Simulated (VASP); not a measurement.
# PaF2 (I4/mmm) in VASP: single point with PBE

Aim: the single point of PaF2 with PBE.

Program: VASP 6.6.1. These are calculated values, not measurements. Logs are shortened: lines on timing, memory, paths and dates and some standing lists are left out, and cuts for length are marked.

## Step 1: The cell of the first run

The structure is tetragonal, space group I4/mmm (No. 139). The conventional cell has a = 3.387 Å, b = 3.387 Å, c = 7.641 Å, α = 90.00°, β = 90.00°, γ = 90.00°. Within 3.4 Å of Pa (site symmetry 4/mmm) lie 10 F at 2.52 to 2.73 Å and 4 Pa at 3.39 Å. F (site symmetry 4mm) has 5 Pa at 2.52 to 2.73 Å and 9 F at 2.61 to 3.39 Å within 3.4 Å.

## Step 2: Single point, PBE, collinear spin

Contents of INCAR:

```
SYSTEM = PaF2
ALGO = Normal
EDIFF = 1E-7
ENCUT = 520
GGA = PE
ISIF = 2
ISMEAR = 0
ISPIN = 2
LASPH = .True.
LCHARG = .True.
LELF = .True.
LMAXMIX = 6
LORBIT = 11
LREAL = .False.
LVHAR = .True.
LWAVE = .False.
MAGMOM = 1.59 0 0
NBANDS = 24
NELM = 150
PREC = Accurate
SIGMA = 0.05
```

Contents of KPOINTS:

```
k-points
0
Gamma
  14 14 14
  0 0 0
```

Contents of POSCAR:

```
PaF2
1.0
   -1.6934257808      1.6934257808      3.8206277351
    1.6934257808     -1.6934257808      3.8206277351
    1.6934257808      1.6934257808     -3.8206277351
Pa F
1 2
Direct
    0.0000000000      0.0000000000      0.0000000000
    0.3294589070      0.3294589070      0.0000000000
    0.6705410930      0.6705410930      0.0000000000
```

Potentials or basis: VASP PAW PBE potentials, release 64 (Pa, F).

The run is started by

```bash
> cat potpaw_PBE.64/Pa/POTCAR potpaw_PBE.64/F/POTCAR > POTCAR
> mpirun -np 1 vasp_std > vasp.out
```

OUTCAR:

```text
SYSTEM = PaF2
   EDIFF = 1E-7
   ENCUT = 520
   GGA = PE
   ISIF = 2
   ISMEAR = 0
   ISPIN = 2
   LASPH = .True.
   LORBIT = 11
   LREAL = .False.
   NELM = 150
   PREC = Accurate

 ion  position               nearest neighbor table
   1  0.000  0.000  0.000-   2 2.52   3 2.52   3 2.73   2 2.73   3 2.73   3 2.73   3 2.73   2 2.73
                             2 2.73   2 2.73
   2  0.329  0.329  0.000-   1 2.52   1 2.73   1 2.73   1 2.73   1 2.73
   3  0.671  0.671  0.000-   1 2.52   1 2.73   1 2.73   1 2.73   1 2.73

  LATTYP: Found a body centered tetragonal cell.
 ALAT       =     3.3868515616
 C/A-ratio  =     2.2561530469

  Lattice vectors:

 A1 = (  -1.6934257808,   1.6934257808,   3.8206277351)
 A2 = (   1.6934257808,  -1.6934257808,   3.8206277351)
 A3 = (   1.6934257808,   1.6934257808,  -3.8206277351)

Analysis of symmetry for initial positions (statically):
=====================================================================
 Subroutine PRICEL returns:
 Original cell was already a primitive cell.

 Routine SETGRP: Setting up the symmetry group for a
 body centered tetragonal supercell.

 Subroutine GETGRP returns: Found 16 space group operations
 (whereof 16 operations were pure point group operations)
 out of a pool of 16 trial point group operations.

The static configuration has the point symmetry D_4h.

Analysis of symmetry for dynamics (positions and initial velocities):
=====================================================================
 Subroutine PRICEL returns:
 Original cell was already a primitive cell.

 Routine SETGRP: Setting up the symmetry group for a
 body centered tetragonal supercell.

 Subroutine GETGRP returns: Found 16 space group operations
 (whereof 16 operations were pure point group operations)
 out of a pool of 16 trial point group operations.

The dynamic configuration has the point symmetry D_4h.

Analysis of structural, dynamic, and magnetic symmetry:
=====================================================================
 Subroutine PRICEL returns:
 Original cell was already a primitive cell.

 Routine SETGRP: Setting up the symmetry group for a
 body centered tetragonal supercell.

 Subroutine GETGRP returns: Found 16 space group operations
 (whereof 16 operations were pure point group operations)
 out of a pool of 16 trial point group operations.

The overall configuration has the point symmetry D_4h.

 Subroutine INISYM returns: Found 16 space group operations
 (whereof 16 operations are pure point group operations),
 and found     1 'primitive' translations

----------------------------------------------------------------------------------------

                                     Primitive cell

  volume of cell :      43.8255

  direct lattice vectors                    reciprocal lattice vectors
    -1.693425781  1.693425781  3.820627735     0.000000000  0.295259471  0.130868547
     1.693425781 -1.693425781  3.820627735     0.295259471  0.000000000  0.130868547
     1.693425781  1.693425781 -3.820627735     0.295259471  0.295259471  0.000000000

  length of vectors
     4.509166003  4.509166003  4.509166003     0.322962431  0.322962431  0.417559948

  position of ions in fractional coordinates (direct lattice)
     0.000000000  0.000000000  0.000000000
     0.329458907  0.329458907  0.000000000
     0.670541093  0.670541093  0.000000000

  ion indices of the primitive-cell ions
   primitive index   ion index
                 1           1
                 2           2
                 3           3

----------------------------------------------------------------------------------------

 KPOINTS: k-points

Automatic generation of k-mesh.
 Grid dimensions read from file:
 generate k-points for:   14   14   14

 Generating k-lattice:

  Cartesian coordinates                     Fractional coordinates (reciprocal lattice)
     0.000000000  0.021089962  0.009347753     0.071428571  0.000000000  0.000000000
     0.021089962  0.000000000  0.009347753     0.000000000  0.071428571  0.000000000
     0.021089962  0.021089962  0.000000000     0.000000000  0.000000000  0.071428571

  Length of vectors
     0.023068745  0.023068745  0.029825711

  Shift w.r.t. Gamma in fractional coordinates (k-lattice)
     0.000000000  0.000000000  0.000000000

 Subroutine IBZKPT returns following result:
 ===========================================

 Found    244 irreducible k-points:

 Following reciprocal coordinates:
            Coordinates               Weight
  0.000000  0.000000  0.000000      1.000000
  0.071429  0.000000  0.000000      8.000000
  0.142857  0.000000  0.000000      8.000000
  0.214286 -0.000000  0.000000      8.000000
  0.285714  0.000000  0.000000      8.000000
  0.357143  0.000000 -0.000000      8.000000
[... 16 lines left out ...]
  0.214286  0.142857  0.000000     16.000000
  0.285714  0.142857  0.000000     16.000000
 [... further k-points ...]
   k-points           NKPTS =    244   k-points in BZ     NKDIM =    244   number of bands    NBANDS=     24
   number of dos      NEDOS =    301   number of ions     NIONS =      3
   total plane-waves  NPLWV =  46656
   dimension x,y,z NGX =    36 NGY =   36 NGZ =   36
   dimension x,y,z NGXF=    72 NGYF=   72 NGZF=   72
   ions per type =               1   2
   NGX,Y,Z   is equivalent  to a cutoff of  13.27, 13.27, 13.27 a.u.
   NGXF,Y,Z  is equivalent  to a cutoff of  26.55, 26.55, 26.55 a.u.
 SYSTEM =  PaF2
   PREC   = accura    normal or accurate (medium, high low for compatibility)
   ISTART =      0    job   : 0-new  1-cont  2-samecut
   ICHARG =      2    charge: 1-file 2-atom 10-const
   ISPIN  =      2    spin polarized calculation?
   LNONCOLLINEAR =      F non collinear calculations
   LSORBIT =      F    spin-orbit coupling
   LASPH  =      T    aspherical Exc in radial PAW
   ENCUT  =  520.0 eV  38.22 Ry    6.18 a.u.   8.38  8.38  8.38*2*pi/ulx,y,z
   NELM   =    150;   NELMIN=  2; NELMDL= -5     # of ELM steps
   EDIFF  = 0.1E-06   stopping-criterion for ELM
   LREAL  =      F    real-space projection
   EDIFFG = 0.1E-05   stopping-criterion for IOM
   NSW    =      0    number of steps for IOM
   IBRION =     -1    ionic relax: 0-MD 1-quasi-New 2-CG
   NFREE  =      0    steps in history (QN), initial steepest desc. (CG)
   ISIF   =      2    stress and relaxation
   ISYM   =      2    0-nonsym 1-usesym 2-fastsym
   POTIM  = 0.5000    time-step for ionic-motion
   TEBEG  =    0.0;   TEEND  =   0.0 temperature during run
   PSTRESS=    0.0 pullay stress
   NELECT =      27.0000    total number of electrons
   NUPDOWN=      -1.0000    fix difference up-down
   EMIN   =  10.00;   EMAX   =-10.00  energy-range for DOS
   EFERMI =   0.00;   METHOD = LEGACY
   ISMEAR =     0;   SIGMA  =   0.05  broadening in eV -4-tet -1-fermi 0-gaus
   EFERMI_NEDOS =   21; number of points for ismear=-14 and -15
   IALGO  =     38    algorithm
   IMIX   =      4    mixing-type and parameters
     AMIX     =   0.40;   BMIX     =  1.00
     AMIX_MAG =   1.60;   BMIX_MAG =  1.00
  volume/ion in A,a.u.               =      14.61        98.58
  Fermi-wavevector in a.u.,A,eV,Ry     =   1.393008  2.632404 26.401730  1.940472
  Thomas-Fermi vector in A             =   2.516696
   LORBIT       =     11    0 simple, 1 ext, 2 COOP (PROOUT), +10 PAW based schemes
   GGA     = PE    functional components
   LHFCALC =     F    Hartree Fock is set to
   AEXX    =    0.0000 exact exchange contribution
   IVDW    =     0    specifies the selected vdW correction
   LEPSILON=     F    determine dielectric tensor
   LRPA    =     F    only Hartree local field effects (RPA)
 spin polarized calculation
 Gauss-broadening in eV      SIGMA  =   0.05
  energy-cutoff  :      520.00
  volume of cell :       43.83
 maximum number of plane-waves:      1202
 NGX is ok and might be reduce to    36
   NGX = 17   NGY = 17   NGZ = 17

 number of electron      27.0000001 magnetization       2.1743086

 Free energy of the ion-electron system (eV)
  ---------------------------------------------------
  ext. energy  EPLUGINS =         0.00000000
  ---------------------------------------------------
  free energy    TOTEN  =       -20.35550890 eV

  energy without entropy =      -20.35016718  energy(sigma->0) =      -20.35283804

 E-fermi :  10.5565     XC(G=0): -11.1953

 val. band max:       10.5560164815   @ k =  -0.2143  -0.4286   0.0714
 cond. band min:      10.5570325546   @ k =  -0.3571   0.0714   0.0000
 fundamental gap:      0.0010160731
 Fermi energy:        10.5564996342

 spin component 1

 k-point     1 :       0.0000    0.0000    0.0000
  band No.  band energies     occupation
      1     -32.5850      1.00000
      2     -16.5541      1.00000
      3     -15.7573      1.00000
      4      -9.4867      1.00000
      5      -8.3513      1.00000
      6      -8.3513      1.00000
[... 16 lines left out ...]
     23      15.2467      0.00000
     24      15.2467      0.00000

 k-point     2 :       0.0714    0.0000    0.0000
  band No.  band energies     occupation
      1     -32.5786      1.00000
      2     -16.5572      1.00000
      3     -15.7662      1.00000
      4      -9.4757      1.00000
      5      -8.4320      1.00000
      6      -8.3418      1.00000
[... 16 lines left out ...]
     23      14.9874      0.00000
     24      15.2013      0.00000

 k-point     3 :       0.1429    0.0000    0.0000
  band No.  band energies     occupation
      1     -32.5604      1.00000
      2     -16.5646      1.00000
      3     -15.7947      1.00000
      4      -9.4480      1.00000
      5      -8.6439      1.00000
      6      -8.3148      1.00000
[... 16 lines left out ...]
     23      14.4150      0.00000
     24      15.0601      0.00000
[... 514 lines left out ...]
 k-point    23 :       0.2143    0.1429    0.0000
  band No.  band energies     occupation
      1     -32.5087      1.00000
      2     -16.5703      1.00000
      3     -15.9004      1.00000
      4      -9.3509      1.00000
      5      -8.9192      1.00000
      6      -8.5642      1.00000
[... 16 lines left out ...]
     23      14.2030      0.00000
     24      14.4345      0.00000

 k-point    24 :       0.2857    0.1429    0.0000
  band No.  band energies     occupation
      1     -32.4801      1.00000
      2     -16.5515      1.00000
      3     -15.9619      1.00000
      4      -9.4447      1.00000
      5      -9.0630      1.00000
      6      -8.5566      1.00000
[... 16 lines left out ...]
     23      14.0337      0.00000
     24      14.4279      0.00000

 [... further k-points ...]

 spin component 2

 k-point     1 :       0.0000    0.0000    0.0000
  band No.  band energies     occupation
      1     -31.5870      1.00000
      2     -16.5191      1.00000
      3     -15.7361      1.00000
      4      -8.7088      1.00000
      5      -7.5899      1.00000
      6      -7.5899      1.00000
[... 16 lines left out ...]
     23      15.8108      0.00000
     24      15.8108      0.00000

 k-point     2 :       0.0714    0.0000    0.0000
  band No.  band energies     occupation
      1     -31.5805      1.00000
      2     -16.5213      1.00000
      3     -15.7450      1.00000
      4      -8.6986      1.00000
      5      -7.6667      1.00000
      6      -7.5799      1.00000
[... 16 lines left out ...]
     23      15.5586      0.00000
     24      15.7660      0.00000

 k-point     3 :       0.1429    0.0000    0.0000
  band No.  band energies     occupation
      1     -31.5623      1.00000
      2     -16.5260      1.00000
      3     -15.7733      1.00000
      4      -8.6729      1.00000
      5      -7.8687      1.00000
      6      -7.5519      1.00000
[... 16 lines left out ...]
     23      15.0044      0.00000
     24      15.6241      0.00000
[... 514 lines left out ...]
 k-point    23 :       0.2143    0.1429    0.0000
  band No.  band energies     occupation
      1     -31.5103      1.00000
      2     -16.5247      1.00000
      3     -15.8770      1.00000
      4      -8.5793      1.00000
      5      -8.1317      1.00000
      6      -7.7869      1.00000
[... 16 lines left out ...]
     23      14.8278      0.00000
     24      15.0311      0.00000

 k-point    24 :       0.2857    0.1429    0.0000
  band No.  band energies     occupation
      1     -31.4817      1.00000
      2     -16.5029      1.00000
      3     -15.9375      1.00000
      4      -8.6588      1.00000
      5      -8.2810      1.00000
      6      -7.7765      1.00000
[... 16 lines left out ...]
     23      14.7538      0.00000
     24      15.1115      0.00000

 [... further k-points ...]

------------------------ aborting loop because EDIFF is reached ----------------------------------------

  FORCE on cell =-STRESS in cart. coord.  units (eV):
  Direction    XX          YY          ZZ          XY          YZ          ZX
  --------------------------------------------------------------------------------------
  -------------------------------------------------------------------------------------
  Total        0.0086755      0.0086755      0.0001061      0.0000000      0.0000000      0.0000000
  in kB        0.3171586      0.3171586      0.0038784      0.0000000      0.0000000      0.0000000
  external PRESSURE =       0.2127319 kB  Pullay stress =       0.0000000 kB

 VOLUME and BASIS-vectors are now :
 -----------------------------------------------------------------------------
  energy-cutoff  :      520.00
  volume of cell :       43.83
      direct lattice vectors                 reciprocal lattice vectors
    -1.693425781  1.693425781  3.820627735     0.000000000  0.295259471  0.130868547
     1.693425781 -1.693425781  3.820627735     0.295259471  0.000000000  0.130868547
     1.693425781  1.693425781 -3.820627735     0.295259471  0.295259471  0.000000000

 POSITION                                       TOTAL-FORCE (eV/Angst)
 -----------------------------------------------------------------------------------
      0.00000      0.00000      0.00000        -0.000000     -0.000000      0.000000
      0.00000      0.00000      2.51748         0.000000      0.000000     -0.025495
      0.00000      0.00000      5.12378         0.000000      0.000000      0.025495
 -----------------------------------------------------------------------------------
    total drift:                               -0.000000     -0.000000      0.000000

  FREE ENERGIE OF THE ION-ELECTRON SYSTEM (eV)
  ---------------------------------------------------
  free  energy   TOTEN  =       -20.3555089045 eV

  energy  without entropy=      -20.3501671786  energy(sigma->0) =      -20.35283804

 total charge

# of ion       s       p       d       f       tot
--------------------------------------------------
    1        2.113   5.793   0.907   1.796  10.610
    2        1.740   4.343   0.000   0.000   6.083
    3        1.740   4.343   0.000   0.000   6.083
--------------------------------------------------
tot          5.594  14.479   0.907   1.796  22.776

 magnetization (x)

# of ion       s       p       d       f       tot
--------------------------------------------------
    1        0.064   0.040   0.227   1.564   1.895
    2        0.003   0.005   0.000   0.000   0.008
    3        0.003   0.005   0.000   0.000   0.008
--------------------------------------------------
tot          0.070   0.050   0.227   1.564   1.912
```

Wall time 17 min (1 thread of Intel Xeon Platinum 8488C (Sapphire Rapids), shared host); peak memory 0.56 GiB.

Results:

```yaml
Free_energy: -20.3555 eV
Pressure: 0.0 GPa
Largest_force: 0.025 eV/Å
Net_moment: 2.17 μB per cell
Site_moments: Pa +1.90; F +0.01 μB
Valence_electrons_inside_the_program's_atomic_spheres: Pa 10.61; F 6.08
```

Forces in eV/Å, atoms in the order of the input:
```
Pa   0.000  0.000  0.000
F    0.000  0.000 -0.025
F    0.000  0.000  0.025
```

Caveat: spin-orbit coupling is left out, which moves the levels of the heavy elements.
